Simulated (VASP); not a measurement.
# KBr (Fm-3m) in VASP: a series of runs, part 2 of 3

VASP 6.6.1. Earlier steps stand in the parts before.

### 3 Relaxation of cell and atoms, PBEsol, target pressure 15 GPa, at which the enthalpy is minimised

File INCAR:

```
SYSTEM = KBr
  ALGO = Normal
  EDIFF = 1E-6
  EDIFFG = -0.002
  ENCUT = 600
  GGA = PS
  IBRION = 2
  ISIF = 3
  ISMEAR = 0
  LASPH = .True.
  LCHARG = .False.
  LREAL = .False.
  LWAVE = .False.
  NELM = 80
  NSW = 100
  PREC = Accurate
  PSTRESS = 150.0
  SIGMA = 0.01
```

File KPOINTS:

```
k-points
0
Gamma
  6 6 6
  0 0 0
```

File POSCAR:

```
KBr
1.0
    0.0000000000      3.2745238013      3.2745238013
    3.2745238013      0.0000000000      3.2745238013
    3.2745238013      3.2745238013      0.0000000000
K Br
1 1
Direct
    0.0000000000      0.0000000000      0.0000000000
    0.5000000000      0.5000000000      0.5000000000
```

Potentials or basis: VASP PAW PBE potentials, release 64 (K_sv, Br).

Launch:

```
> cat potpaw_PBE.64/K_sv/POTCAR potpaw_PBE.64/Br/POTCAR > POTCAR
> mpirun -np 1 vasp_std > vasp.out
```

OUTCAR:

```text
SYSTEM = KBr
   EDIFF = 1E-6
   EDIFFG = -0.002
   ENCUT = 600
   GGA = PS
   IBRION = 2
   ISIF = 3
   ISMEAR = 0
   LASPH = .True.
   LREAL = .False.
   NELM = 80
   NSW = 100
   PREC = Accurate
   PSTRESS = 150.0

 ion  position               nearest neighbor table
   1  0.000  0.000  0.000-   2 3.27   2 3.27   2 3.27   2 3.27   2 3.27   2 3.27
   2  0.500  0.500  0.500-   1 3.27   1 3.27   1 3.27   1 3.27   1 3.27   1 3.27

  LATTYP: Found a face centered cubic cell.
 ALAT       =     6.5490476026

  Lattice vectors:

 A1 = (   0.0000000000,   3.2745238013,   3.2745238013)
 A2 = (   3.2745238013,   0.0000000000,   3.2745238013)
 A3 = (   3.2745238013,   3.2745238013,   0.0000000000)

Analysis of symmetry for initial positions (statically):
=====================================================================
 Subroutine PRICEL returns:
 Original cell was already a primitive cell.

 Routine SETGRP: Setting up the symmetry group for a
 face centered cubic supercell.

 Subroutine GETGRP returns: Found 48 space group operations
 (whereof 48 operations were pure point group operations)
 out of a pool of 48 trial point group operations.

The static configuration has the point symmetry O_h .

Analysis of symmetry for dynamics (positions and initial velocities):
=====================================================================
 Subroutine PRICEL returns:
 Original cell was already a primitive cell.

 Routine SETGRP: Setting up the symmetry group for a
 face centered cubic supercell.

 Subroutine GETGRP returns: Found 48 space group operations
 (whereof 48 operations were pure point group operations)
 out of a pool of 48 trial point group operations.

The dynamic configuration has the point symmetry O_h .

 Subroutine INISYM returns: Found 48 space group operations
 (whereof 48 operations are pure point group operations),
 and found     1 'primitive' translations

----------------------------------------------------------------------------------------

                                     Primitive cell

  volume of cell :      70.2222
[... 70 lines left out ...]
 SYSTEM =  KBr
   PREC   = accura    normal or accurate (medium, high low for compatibility)
   ISTART =      0    job   : 0-new  1-cont  2-samecut
   ICHARG =      2    charge: 1-file 2-atom 10-const
   ISPIN  =      1    spin polarized calculation?
   LNONCOLLINEAR =      F non collinear calculations
   LSORBIT =      F    spin-orbit coupling
   LASPH  =      T    aspherical Exc in radial PAW
   ENCUT  =  600.0 eV  44.10 Ry    6.64 a.u.   9.25  9.25  9.25*2*pi/ulx,y,z
   NELM   =     80;   NELMIN=  2; NELMDL= -5     # of ELM steps
   EDIFF  = 0.1E-05   stopping-criterion for ELM
   LREAL  =      F    real-space projection
   EDIFFG = -.2E-02   stopping-criterion for IOM
   NSW    =    100    number of steps for IOM
   IBRION =      2    ionic relax: 0-MD 1-quasi-New 2-CG
   NFREE  =      1    steps in history (QN), initial steepest desc. (CG)
   ISIF   =      3    stress and relaxation
   ISYM   =      2    0-nonsym 1-usesym 2-fastsym
   POTIM  = 0.5000    time-step for ionic-motion
   TEBEG  =    0.0;   TEEND  =   0.0 temperature during run
   PSTRESS=  150.0 pullay stress
   NELECT =      16.0000    total number of electrons
   NUPDOWN=      -1.0000    fix difference up-down
   EMIN   =  10.00;   EMAX   =-10.00  energy-range for DOS
   EFERMI =   0.00;   METHOD = LEGACY
   ISMEAR =     0;   SIGMA  =   0.01  broadening in eV -4-tet -1-fermi 0-gaus
   EFERMI_NEDOS =   21; number of points for ismear=-14 and -15
   IALGO  =     38    algorithm
   IMIX   =      4    mixing-type and parameters
     AMIX     =   0.40;   BMIX     =  1.00
     AMIX_MAG =   1.60;   BMIX_MAG =  1.00
  volume/ion in A,a.u.               =      35.11       236.94
  Fermi-wavevector in a.u.,A,eV,Ry     =   0.999900  1.889537 13.603112  0.999801
  Thomas-Fermi vector in A             =   2.132221
   LORBIT       =      0    0 simple, 1 ext, 2 COOP (PROOUT), +10 PAW based schemes
   GGA     = PS    functional components
   LHFCALC =     F    Hartree Fock is set to
   AEXX    =    0.0000 exact exchange contribution
   IVDW    =     0    specifies the selected vdW correction
   LEPSILON=     F    determine dielectric tensor
   LRPA    =     F    only Hartree local field effects (RPA)
 conjugate gradient relaxation of ions
 non-spin polarized calculation
 Gauss-broadening in eV      SIGMA  =   0.01
  energy-cutoff  :      600.00
  volume of cell :       70.22
 maximum number of plane-waves:      2397
 NGX is ok and might be reduce to    40

--------------------------------------- Ionic step        1  -------------------------------------------

 number of electron      16.0000001 magnetization

 Free energy of the ion-electron system (eV)
  ---------------------------------------------------
  ext. energy  EPLUGINS =         0.00000000
  ---------------------------------------------------
  free energy    TOTEN  =        -6.45990530 eV

  energy without entropy =       -6.45990530  energy(sigma->0) =       -6.45990530

 E-fermi :  -1.6885     XC(G=0):  -7.6436

 val. band max:       -1.7339347074   @ k =   0.0000   0.0000   0.0000
 cond. band min:       2.6019282913   @ k =   0.0000   0.0000   0.0000
 fundamental gap:      4.3358629987
 Fermi energy:        -1.6884513296
[... 674 lines left out ...]
--------------------------------------- Ionic step        6  -------------------------------------------

 number of electron      16.0000000 magnetization

 Free energy of the ion-electron system (eV)
  ---------------------------------------------------
  ext. energy  EPLUGINS =         0.00000000
  ---------------------------------------------------
  free energy    TOTEN  =        -5.74440433 eV

  energy without entropy =       -5.74440433  energy(sigma->0) =       -5.74440433

 E-fermi :   0.3598     XC(G=0):  -9.3257

 val. band max:        0.3166402496   @ k =   0.0000   0.0000   0.0000
 cond. band min:       5.1163209878   @ k =   0.5000   0.5000   0.0000
 fundamental gap:      4.7996807382
 Fermi energy:         0.3597726168
[... 271 lines left out ...]
  energy  without entropy=       -5.7444043252  energy(sigma->0) =       -5.74440433

  enthalpy is  TOTEN    =        -1.2234070523 eV   P V=        4.5209972729

 reached required accuracy - stopping structural energy minimisation
```

Run time: 99 s. Hardware: 1 thread of Intel Xeon Platinum 8488C (Sapphire Rapids), shared host; peak memory 0.25 GiB.

What came out:

```
Free energy                                                : -5.7444 eV
Relaxed volume                                             : 24.14 Å³/atom
Relaxed cell                                               : a = 4.087 Å, b = 4.087 Å, c = 4.087 Å, α = 60.00°, β = 60.00°, γ = 60.00°
Space group after relaxing (to 0.1 Å)                      : Fm-3m (No. 225)
Energy change on relaxing (the run minimises the enthalpy) : +357.8 meV/atom
Ionic steps                                                : 6
Pressure after relaxing                                    : 15.0 GPa
Band gap on the k mesh                                     : 4.80 eV (least direct gap 5.21 eV)
```

The path:
| step | energy change (eV) | largest force (eV/Å) | pressure (GPa) | volume (Å³) |
| --- | --- | --- | --- | --- |
| 1 | 0.0000 | 0.0000 | 0.07 | 70.22 |
| 2 | 1.5586 | 0.0000 | 29.09 | 41.95 |
| 3 | 0.7030 | 0.0000 | 14.81 | 48.42 |
| 4 | 0.7390 | 0.0000 | 15.39 | 48.04 |
| 5 | 0.7023 | 0.0000 | 14.76 | 48.43 |
| 6 | 0.7155 | 0.0000 | 15.00 | 48.29 |

Final structure:
```xyz
2
Lattice="0.0000 2.8903 2.8903 2.8903 0.0000 2.8903 2.8903 2.8903 0.0000" Properties=species:S:1:pos:R:3 pbc="T T T"
K     0.0000    2.8903    2.8903
Br    2.8903    2.8903    2.8903
```

Levels at points of the mesh, in eV from the valence-band top:
```csv
k point,band 5,band 6,band 7,band 8,band 9,band 10,band 11,band 12
"(0.00, 0.00, 0.00)",-10.66,0.00,0.00,0.00,5.58,7.19,7.19,7.19
"(0.50, 0.00, 0.00)",-9.96,-2.29,-0.89,-0.89,7.14,9.31,10.53,10.53
"(0.50, 0.50, 0.00)",-10.83,-1.20,-0.41,-0.41,4.80,8.67,9.72,11.08
```

Caveat: the cell is relaxed towards a set pressure, so the run minimises the enthalpy, not the energy; the volume moved by over 15 % at a fixed basis, so the end points are rough; the PAW data sets were made with another functional, which shifts forces and pressure a little. A k mesh can miss the band edges.

### 4 Single point, PBEsol

File INCAR:

```
ALGO = Normal
EDIFF = 1E-6
ENCUT = 520
GGA = PS
ISIF = 2
ISMEAR = -1
LASPH = True
LCHARG = False
LREAL = False
LWAVE = False
NBANDS = 15
NELM = 100
PREC = Accurate
SIGMA = 0.05
```

File KPOINTS:

```
k-points
0
Gamma
  12 12 12
```

POSCAR is that of step 3.

Potentials or basis: VASP PAW PBE potentials, release 64 (K_sv, Br).

Launch:

```
> cat potpaw_PBE.64/K_sv/POTCAR potpaw_PBE.64/Br/POTCAR > POTCAR
> mpirun -np 1 vasp_std > vasp.out
```

OUTCAR:

```text
EDIFF = 1E-6
   ENCUT = 520
   GGA = PS
   ISIF = 2
   ISMEAR = -1
   LASPH = True
   LREAL = False
   NELM = 100
   PREC = Accurate

 ion  position               nearest neighbor table
   1  0.000  0.000  0.000-   2 3.27   2 3.27   2 3.27   2 3.27   2 3.27   2 3.27
   2  0.500  0.500  0.500-   1 3.27   1 3.27   1 3.27   1 3.27   1 3.27   1 3.27

  LATTYP: Found a face centered cubic cell.
 ALAT       =     6.5490476026

  Lattice vectors:

 A1 = (   0.0000000000,   3.2745238013,   3.2745238013)
 A2 = (   3.2745238013,   0.0000000000,   3.2745238013)
 A3 = (   3.2745238013,   3.2745238013,   0.0000000000)

Analysis of symmetry for initial positions (statically):
=====================================================================
 Subroutine PRICEL returns:
 Original cell was already a primitive cell.

 Routine SETGRP: Setting up the symmetry group for a
 face centered cubic supercell.

 Subroutine GETGRP returns: Found 48 space group operations
 (whereof 48 operations were pure point group operations)
 out of a pool of 48 trial point group operations.

The static configuration has the point symmetry O_h .

Analysis of symmetry for dynamics (positions and initial velocities):
=====================================================================
 Subroutine PRICEL returns:
 Original cell was already a primitive cell.

 Routine SETGRP: Setting up the symmetry group for a
 face centered cubic supercell.

 Subroutine GETGRP returns: Found 48 space group operations
 (whereof 48 operations were pure point group operations)
 out of a pool of 48 trial point group operations.

The dynamic configuration has the point symmetry O_h .

 Subroutine INISYM returns: Found 48 space group operations
 (whereof 48 operations are pure point group operations),
 and found     1 'primitive' translations

----------------------------------------------------------------------------------------

                                     Primitive cell

  volume of cell :      70.2222
[... 118 lines left out ...]
   LEPSILON=     F    determine dielectric tensor
   LRPA    =     F    only Hartree local field effects (RPA)
 non-spin polarized calculation
  energy-cutoff  :      520.00
  volume of cell :       70.22
 maximum number of plane-waves:      1924
   NGX = 17   NGY = 17   NGZ = 17

 number of electron      16.0000000 magnetization

 Free energy of the ion-electron system (eV)
  ---------------------------------------------------
  ext. energy  EPLUGINS =         0.00000000
  ---------------------------------------------------
  free energy    TOTEN  =        -6.45985574 eV

  energy without entropy =       -6.45985574  energy(sigma->0) =       -6.45985574

 E-fermi :  -0.6097     XC(G=0):  -7.6435

 val. band max:       -1.7340468653   @ k =   0.0000   0.0000   0.0000
 cond. band min:       2.6019310758   @ k =   0.0000   0.0000   0.0000
 fundamental gap:      4.3359779411
 Fermi energy:        -0.6096917489

 k-point     1 :       0.0000    0.0000    0.0000
  band No.  band energies     occupation
      1     -29.2975      2.00000
      2     -14.0699      2.00000
      3     -12.8423      2.00000
      4     -12.8423      2.00000
      5     -12.8423      2.00000
      6      -1.7340      2.00000
      7      -1.7340      2.00000
      8      -1.7340      2.00000
      9       2.6019      0.00000
     10       5.7949      0.00000
     11       5.7949      0.00000
     12       5.7949      0.00000
     13       6.6492      0.00000
     14       6.6492      0.00000
[... 401 lines left out ...]
      2     -14.1867      2.00000
      3     -12.8737      2.00000
      4     -12.8533      2.00000
      5     -12.6513      2.00000
      6      -2.8452      2.00000
      7      -2.1874      2.00000
      8      -2.1004      2.00000
      9       5.0347      0.00000
     10       6.2009      0.00000
     11       7.3643      0.00000
     12       7.8363      0.00000
     13       7.9233      0.00000
     14       8.9182      0.00000
     15       9.3977      0.00000

 [... further k-points ...]

------------------------ aborting loop because EDIFF is reached ----------------------------------------

  FORCE on cell =-STRESS in cart. coord.  units (eV):
  Direction    XX          YY          ZZ          XY          YZ          ZX
  --------------------------------------------------------------------------------------
  -------------------------------------------------------------------------------------
  Total        0.0284637      0.0284637      0.0284637     -0.0000000     -0.0000000     -0.0000000
  in kB        0.6494234      0.6494234      0.6494234     -0.0000000     -0.0000000     -0.0000000
  external PRESSURE =       0.6494234 kB  Pullay stress =       0.0000000 kB

 VOLUME and BASIS-vectors are now :
 -----------------------------------------------------------------------------
  energy-cutoff  :      520.00
  volume of cell :       70.22
      direct lattice vectors                 reciprocal lattice vectors
     0.000000000  3.274523801  3.274523801    -0.152693958  0.152693958  0.152693958
     3.274523801  0.000000000  3.274523801     0.152693958 -0.152693958  0.152693958
     3.274523801  3.274523801  0.000000000     0.152693958  0.152693958 -0.152693958

 POSITION                                       TOTAL-FORCE (eV/Angst)
 -----------------------------------------------------------------------------------
      0.00000      0.00000      0.00000        -0.000000      0.000000      0.000000
      3.27452      3.27452      3.27452         0.000000     -0.000000     -0.000000
 -----------------------------------------------------------------------------------
    total drift:                                0.000000      0.000000      0.000000

  FREE ENERGIE OF THE ION-ELECTRON SYSTEM (eV)
  ---------------------------------------------------
  free  energy   TOTEN  =        -6.4598557423 eV

  energy  without entropy=       -6.4598557422  energy(sigma->0) =       -6.45985574
```

Run time: 2.6 min. Hardware: 1 thread of AMD EPYC 9755, shared host; peak memory 0.21 GiB.

Results:

```yaml
Free_energy: -6.4599 eV
Pressure: 0.1 GPa
Band_gap_on_the_k_mesh: 4.34 eV
```

Levels at points of the mesh, in eV from the valence-band top:
```csv
k point,band 5,band 6,band 7,band 8,band 9,band 10,band 11,band 12
"(0.00, 0.00, 0.00)",-11.11,0.00,0.00,0.00,4.34,7.53,7.53,7.53
"(0.50, 0.00, 0.00)",-10.86,-1.26,-0.36,-0.36,6.48,8.21,9.78,9.78
"(0.50, 0.50, 0.00)",-11.15,-0.86,-0.30,-0.30,5.71,7.17,9.37,9.47
```

Caveat: the PAW data sets were made with another functional, which shifts forces and pressure a little. A k mesh can miss the band edges.

(Part 2 of 3 ends here.)
